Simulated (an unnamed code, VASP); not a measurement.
# One calculation of Nb2Te5, two programs

The input INCAR:

```
PREC     = Accurate       # precision mode
ENCUT    = 500            # plane-wave cutoff, eV
EDIFF    = 1E-6           # SCF threshold, eV
ISMEAR   = 0              # smearing method
SIGMA    = 0.1            # smearing width, eV
LREAL    = False          # projectors in reciprocal space
LASPH    = True           # aspherical terms in the spheres
NELM     = 200            # most SCF steps
ALGO     = Normal         # electronic algorithm
ISIF     = 2              # what is computed and relaxed
LWAVE    = False          # write WAVECAR
LCHARG   = True           # write CHGCAR
ISPIN    = 2              # spin polarisation
MAGMOM   = 1 1 0 0 0 0 0  # initial moments
LORBIT   = 11             # projections on sites
LMAXMIX  = 4              # l up to which the mixer works
GGA      = PE             # functional
LELF     = True           # ELF
LVHAR    = True         
NBANDS   = 41             # bands
GGA_COMPAT= False
```

KPOINTS

```
Automatic mesh
0
Gamma
  6 6 1
```

File POSCAR:

```
Nb2Te5
1.0
    3.6058866191      0.0000000000      0.0000000000
   -1.8029433096      3.1227894153      0.0000000000
    0.0000000000      0.0000000000     18.2619957105
Nb Te
2 5
Direct
    0.0000000000      0.0000000000      0.7234947277
    0.0000000000      0.0000000000      0.2765052723
    0.6666666667      0.3333333333      0.8269591287
    0.3333333333      0.6666666667      0.6204875223
    0.3333333333      0.6666666667      0.1730408713
    0.6666666667      0.3333333333      0.3795124777
    0.0000000000      0.0000000000      0.0000000000
```

Input for the unnamed code:

```yaml
crystal:
  lattice:
    - [3.6058866191, 0.0, 0.0]
    - [-1.8029433096, 3.1227894153, 0.0]
    - [0.0, 0.0, 18.2619957105]
  atoms:
    - { symbol: Nb, position: [0.0, 0.0, 0.7234947277], spin: 1.0 }
    - { symbol: Nb, position: [0.0, 0.0, 0.2765052723], spin: 1.0 }
    - { symbol: Te, position: [0.6666666667, 0.3333333333, 0.8269591287] }
    - { symbol: Te, position: [0.3333333333, 0.6666666667, 0.6204875223] }
    - { symbol: Te, position: [0.3333333333, 0.6666666667, 0.1730408713] }
    - { symbol: Te, position: [0.6666666667, 0.3333333333, 0.3795124777] }
    - { symbol: Te, position: [0.0, 0.0, 0.0] }
basis:
  ecutwfc: 420
kpoints:
  mp_grid: { grid: [6, 6, 1] }
hamiltonian:
  xc: pbe
scf:
  occupations: { method: gaussian, width: 0.1 }
  lower_state_search: "off"
output:
  forces: true
  stress: true
  eigenvalues: true
  populations: true
magnetization:
  spin_polarized: true
```

Alike in both runs: task single point; functional PBE; k mesh 6 × 6 × 1; occupations gaussian, width 0.1 eV; collinear spin.

|  | VASP | unnamed code |
| --- | --- | --- |
| version | VASP 6.6.1 | unnamed code |
| potentials or method | VASP PAW PBE potentials, release 64 (Nb_sv, Te) | scalar-relativistic, plane waves, PAW |
| plane-wave cutoff (eV) | 500 | 420 |
| valence electrons in the cell | 56 | 106 |

VASP gave:

- gap on the k mesh at the Fermi level (eV): none
- pressure (GPa): -0.1
- traceless stress, the component that is largest in VASP (GPa): 0.39
- rms of the force components (eV/Å): 0.038
- net moment per atom (μB): 0.00

Task: Which values does the unnamed code return?

Result: gap on the k mesh at the Fermi level (eV): none; pressure (GPa): 0.0; traceless stress, the component that is largest in VASP (GPa): 0.38; rms of the force components (eV/Å): 0.036; net moment per atom (μB): 0.00.

Atom by atom the forces differ by 0.003 eV/Å (rms over components). A gap of «none» marks a metal or a gap that the smearing closes. VASP's potentials hold 56 valence electrons a cell and the unnamed code's 106, so a difference there can come from the potentials and not from the codes. The unnamed code's warnings: seeded moment not kept.

Spin-orbit coupling is off throughout.

Cost of the runs:

- unnamed code: 12 s of wall time on 1 thread of an Intel Xeon 6975P-C (Granite Rapids), started by `dft run input.yaml --threads 1 --pin off --max-ram 2560MiB --backend cpu --events-out ev --progress --plain --runs-dir out`.

Each time is that of a single run on a shared host, so it is rough. A time includes anything else that the run computed. The unnamed code was a development build.
